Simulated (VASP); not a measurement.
# As in VASP: single point with LDA

Aim: the single point of As with LDA.

Program: VASP 6.6.1. These are calculated values, not measurements. Logs are shortened: lines on timing, memory, paths and dates and some standing lists are left out, and cuts for length are marked.

## (1) The cell of the first run

The cell holds a sheet with vacuum, 2 atoms: a = 3.513 Å, b = 3.513 Å, c = 26.600 Å, α = 90.00°, β = 90.00°, γ = 120.00°.

## (2) Single point, LDA

INCAR

```
PREC = Accurate
ENCUT = 400
EDIFF = 1E-6
ISMEAR = 0
SIGMA = 0.03
LREAL = F
LASPH = T
NELM = 120
ALGO = Normal
ISIF = 2
LWAVE = F
LCHARG = T
LDIPOL = T
IDIPOL = 3
DIPOL = 0.5 0.5 0.289
GGA = CA
LELF = T
LVHAR = T
LVACPOTAV = T
NBANDS = 12
GGA_COMPAT = F
NELMDL = -8
```

KPOINTS

```
regular mesh
0
Gamma
  12 12 1
```

POSCAR

```
As
1.0
    3.5128969200      0.0000000000      0.0000000000
   -1.7564484600      3.0422579736      0.0000000000
    0.0000000000      0.0000000000     26.6000000028
As
2
Direct
    0.3333333333      0.6666666667      0.2634995726
    0.6666666667      0.3333333333      0.3154477957
```

Potentials or basis: VASP PAW LDA potentials, release 64 (As).

Run with:

```bash
cat potpaw_LDA.64/As/POTCAR > POTCAR
mpirun -np 1 vasp_std > vasp.out
```

OUTCAR:

```text
PREC = Accurate
   ENCUT = 400
   EDIFF = 1E-6
   ISMEAR = 0
   LREAL = F
   LASPH = T
   NELM = 120
   ISIF = 2
   GGA = CA
   NELMDL = -8

 ion  position               nearest neighbor table
   1  0.333  0.667  0.263-   2 2.45   2 2.45   2 2.45
   2  0.667  0.333  0.315-   1 2.45   1 2.45   1 2.45

  LATTYP: Found a hexagonal cell.
 ALAT       =     3.5128969200
 C/A-ratio  =     7.5720980742

  Lattice vectors:

 A1 = (   3.5128969200,   0.0000000000,   0.0000000000)
 A2 = (  -1.7564484600,   3.0422579736,   0.0000000000)
 A3 = (   0.0000000000,   0.0000000000,  26.6000000028)

Analysis of symmetry for initial positions (statically):
=====================================================================
 Subroutine PRICEL returns:
 Original cell was already a primitive cell.

 Routine SETGRP: Setting up the symmetry group for a
 hexagonal supercell.

 Subroutine GETGRP returns: Found 12 space group operations
 (whereof  6 operations were pure point group operations)
 out of a pool of 24 trial point group operations.

The static configuration has the point symmetry C_3v.
 The point group associated with its full space group is D_3d.

Analysis of symmetry for dynamics (positions and initial velocities):
=====================================================================
 Subroutine PRICEL returns:
 Original cell was already a primitive cell.

 Routine SETGRP: Setting up the symmetry group for a
 hexagonal supercell.

 Subroutine GETGRP returns: Found 12 space group operations
 (whereof  6 operations were pure point group operations)
 out of a pool of 24 trial point group operations.

The dynamic configuration has the point symmetry C_3v.
 The point group associated with its full space group is D_3d.

 Subroutine INISYM returns: Found 12 space group operations
 (whereof  6 operations are pure point group operations),
 and found     1 'primitive' translations

----------------------------------------------------------------------------------------

                                     Primitive cell

  volume of cell :     284.2779

  direct lattice vectors                    reciprocal lattice vectors
     3.512896920  0.000000000  0.000000000     0.284665341  0.164351611  0.000000000
    -1.756448460  3.042257974  0.000000000     0.000000000  0.328703223  0.000000000
     0.000000000  0.000000000 26.600000003     0.000000000  0.000000000  0.037593985

  length of vectors
     3.512896920  3.512896920 26.600000003     0.328703223  0.328703223  0.037593985

  position of ions in fractional coordinates (direct lattice)
     0.333333333  0.666666667  0.263499573
     0.666666667  0.333333333  0.315447796

  ion indices of the primitive-cell ions
   primitive index   ion index
                 1           1
                 2           2

----------------------------------------------------------------------------------------

 KPOINTS: regular mesh

Automatic generation of k-mesh.
 Grid dimensions read from file:
 generate k-points for:   12   12    1

 Generating k-lattice:

  Cartesian coordinates                     Fractional coordinates (reciprocal lattice)
     0.023722112  0.013695968  0.000000000     0.083333333  0.000000000  0.000000000
     0.000000000  0.027391935  0.000000000     0.000000000  0.083333333  0.000000000
     0.000000000  0.000000000  0.037593985     0.000000000  0.000000000  1.000000000

  Length of vectors
     0.027391935  0.027391935  0.037593985

  Shift w.r.t. Gamma in fractional coordinates (k-lattice)
     0.000000000  0.000000000  0.000000000

 Subroutine IBZKPT returns following result:
 ===========================================

 Found     19 irreducible k-points:

 Following reciprocal coordinates:
            Coordinates               Weight
  0.000000  0.000000  0.000000      1.000000
  0.083333  0.000000  0.000000      6.000000
  0.166667  0.000000  0.000000      6.000000
  0.250000  0.000000  0.000000      6.000000
  0.333333  0.000000  0.000000      6.000000
  0.416667  0.000000  0.000000      6.000000
[... 11 lines left out ...]
  0.333333  0.250000  0.000000     12.000000
  0.333333  0.333333  0.000000      2.000000
   k-points           NKPTS =     19   k-points in BZ     NKDIM =     19   number of bands    NBANDS=     12
   number of dos      NEDOS =    301   number of ions     NIONS =      2
   total plane-waves  NPLWV = 103680
   dimension x,y,z NGX =    24 NGY =   24 NGZ =  180
   dimension x,y,z NGXF=    48 NGYF=   48 NGZF=  360
   ions per type =               2
   NGX,Y,Z   is equivalent  to a cutoff of  11.36, 11.36, 11.25 a.u.
   NGXF,Y,Z  is equivalent  to a cutoff of  22.72, 22.72, 22.50 a.u.
 SYSTEM =  unknown system
   PREC   = accura    normal or accurate (medium, high low for compatibility)
   ISTART =      0    job   : 0-new  1-cont  2-samecut
   ICHARG =      2    charge: 1-file 2-atom 10-const
   ISPIN  =      1    spin polarized calculation?
   LNONCOLLINEAR =      F non collinear calculations
   LSORBIT =      F    spin-orbit coupling
   LASPH  =      T    aspherical Exc in radial PAW
   ENCUT  =  400.0 eV  29.40 Ry    5.42 a.u.   5.73  5.73 43.38*2*pi/ulx,y,z
   NELM   =    120;   NELMIN=  2; NELMDL= -8     # of ELM steps
   EDIFF  = 0.1E-05   stopping-criterion for ELM
   LREAL  =      F    real-space projection
   EDIFFG = 0.1E-04   stopping-criterion for IOM
   NSW    =      0    number of steps for IOM
   IBRION =     -1    ionic relax: 0-MD 1-quasi-New 2-CG
   NFREE  =      0    steps in history (QN), initial steepest desc. (CG)
   ISIF   =      2    stress and relaxation
   ISYM   =      2    0-nonsym 1-usesym 2-fastsym
   POTIM  = 0.5000    time-step for ionic-motion
   TEBEG  =    0.0;   TEEND  =   0.0 temperature during run
   PSTRESS=    0.0 pullay stress
   NELECT =      10.0000    total number of electrons
   NUPDOWN=      -1.0000    fix difference up-down
   EMIN   =  10.00;   EMAX   =-10.00  energy-range for DOS
   EFERMI =   0.00;   METHOD = LEGACY
   ISMEAR =     0;   SIGMA  =   0.03  broadening in eV -4-tet -1-fermi 0-gaus
   EFERMI_NEDOS =   21; number of points for ismear=-14 and -15
   IALGO  =     38    algorithm
   IMIX   =      4    mixing-type and parameters
     AMIX     =   0.40;   BMIX     =  1.00
     AMIX_MAG =   1.60;   BMIX_MAG =  1.00
  volume/ion in A,a.u.               =     142.14       959.20
  Fermi-wavevector in a.u.,A,eV,Ry     =   0.536406  1.013661  3.914827  0.287732
  Thomas-Fermi vector in A             =   1.561711
   LORBIT       =      0    0 simple, 1 ext, 2 COOP (PROOUT), +10 PAW based schemes
   GGA     = CA    functional components
   LHFCALC =     F    Hartree Fock is set to
   AEXX    =    0.0000 exact exchange contribution
   IVDW    =     0    specifies the selected vdW correction
   LEPSILON=     F    determine dielectric tensor
   LRPA    =     F    only Hartree local field effects (RPA)
 non-spin polarized calculation
 Gauss-broadening in eV      SIGMA  =   0.03
  energy-cutoff  :      400.00
  volume of cell :      284.28
 maximum number of plane-waves:      5188
 NGX is ok and might be reduce to    24

 dipolmoment           0.000000      0.000000     -0.000005 electrons x Angstroem

 number of electron      10.0000003 magnetization

 dipolmoment           0.000000      0.000000      0.000001 electrons x Angstroem

 Free energy of the ion-electron system (eV)
  ---------------------------------------------------
  ext. energy  EPLUGINS =         0.00000000
  ---------------------------------------------------
  free energy    TOTEN  =       -10.46054638 eV

  energy without entropy =      -10.46054638  energy(sigma->0) =      -10.46054638

 E-fermi :  -3.7949     XC(G=0):  -2.0591

 val. band max:       -3.9720688831   @ k =   0.0000   0.0000   0.0000
 cond. band min:      -2.5406799263   @ k =   0.3333   0.0000   0.0000
 fundamental gap:      1.4313889567
 Fermi energy:        -3.7948963541

 k-point     1 :       0.0000    0.0000    0.0000
  band No.  band energies     occupation
      1     -18.0607      2.00000
      2     -11.3747      2.00000
      3      -4.8030      2.00000
      4      -3.9721      2.00000
      5      -3.9721      2.00000
      6      -1.8575      0.00000
      7      -0.3822      0.00000
      8      -0.3822      0.00000
      9       0.9058      0.00000
     10       1.2583      0.00000
     11       1.6751      0.00000
     12       1.9472      0.00000

 k-point     2 :       0.0833    0.0000    0.0000
  band No.  band energies     occupation
      1     -17.9614      2.00000
      2     -11.3454      2.00000
      3      -4.9475      2.00000
      4      -4.7450      2.00000
      5      -4.2029      2.00000
      6      -1.2534      0.00000
      7      -0.4723      0.00000
      8      -0.1474      0.00000
      9       1.0577      0.00000
     10       1.3710      0.00000
     11       1.7865      0.00000
     12       2.0632      0.00000

 k-point     3 :       0.1667    0.0000    0.0000
  band No.  band energies     occupation
      1     -17.6661      2.00000
      2     -11.3070      2.00000
      3      -6.4117      2.00000
      4      -4.7080      2.00000
      5      -4.6056      2.00000
      6      -1.7289      0.00000
      7       0.2787      0.00000
      8       0.3018      0.00000
      9       1.4128      0.00000
     10       1.7296      0.00000
     11       2.1188      0.00000
     12       2.3996      0.00000
[... 211 lines left out ...]
 k-point    18 :       0.3333    0.2500    0.0000
  band No.  band energies     occupation
      1     -14.8856      2.00000
      2     -13.5639      2.00000
      3      -8.5345      2.00000
      4      -6.6803      2.00000
      5      -5.6863      2.00000
      6      -1.9647      0.00000
      7       0.0573      0.00000
      8       0.7745      0.00000
      9       3.7737      0.00000
     10       4.3431      0.00000
     11       4.7596      0.00000
     12       5.3240      0.00000

 k-point    19 :       0.3333    0.3333    0.0000
  band No.  band energies     occupation
      1     -14.2036      2.00000
      2     -14.2036      2.00000
      3      -8.7978      2.00000
      4      -6.1533      2.00000
      5      -6.1533      2.00000
      6      -2.2458      0.00000
      7       0.5995      0.00000
      8       0.5995      0.00000
      9       4.0022      0.00000
     10       5.1117      0.00000
     11       5.1117      0.00000
     12       5.8836      0.00000

------------------------ aborting loop because EDIFF is reached ----------------------------------------

  FORCE on cell =-STRESS in cart. coord.  units (eV):
  Direction    XX          YY          ZZ          XY          YZ          ZX
  --------------------------------------------------------------------------------------
  -------------------------------------------------------------------------------------
  Total        0.1231581      0.1231581      0.1736864      0.0000000      0.0000000      0.0000000
  in kB        0.6941135      0.6941135      0.9788885      0.0000000      0.0000000      0.0000000
  external PRESSURE =       0.7890385 kB  Pullay stress =       0.0000000 kB

 VOLUME and BASIS-vectors are now :
 -----------------------------------------------------------------------------
  energy-cutoff  :      400.00
  volume of cell :      284.28
      direct lattice vectors                 reciprocal lattice vectors
     3.512896920  0.000000000  0.000000000     0.284665341  0.164351611  0.000000000
    -1.756448460  3.042257974  0.000000000     0.000000000  0.328703223  0.000000000
     0.000000000  0.000000000 26.600000003     0.000000000  0.000000000  0.037593985

 POSITION                                       TOTAL-FORCE (eV/Angst)
 -----------------------------------------------------------------------------------
     -0.00000      2.02817      7.00909        -0.000000      0.000000     -0.130995
      1.75645      1.01409      8.39091         0.000000     -0.000000      0.130995
 -----------------------------------------------------------------------------------
    total drift:                               -0.000000     -0.000000      0.000015

  FREE ENERGIE OF THE ION-ELECTRON SYSTEM (eV)
  ---------------------------------------------------
  free  energy   TOTEN  =       -10.4605463785 eV

  energy  without entropy=      -10.4605463785  energy(sigma->0) =      -10.46054638

 vacuum level on the upper side and lower side of the slab         1.526         1.526
```

Run time: 58 s. Hardware: 1 thread of Intel Xeon 8481C, shared host; peak memory 0.24 GiB.

Results:

```
Free energy            : -10.4605 eV
Largest force          : 0.131 eV/Å
Band gap on the k mesh : 1.43 eV (least direct gap 2.11 eV)
```

Forces on the atoms (eV/Å):
```
As   0.000  0.000 -0.131
As   0.000  0.000  0.131
```
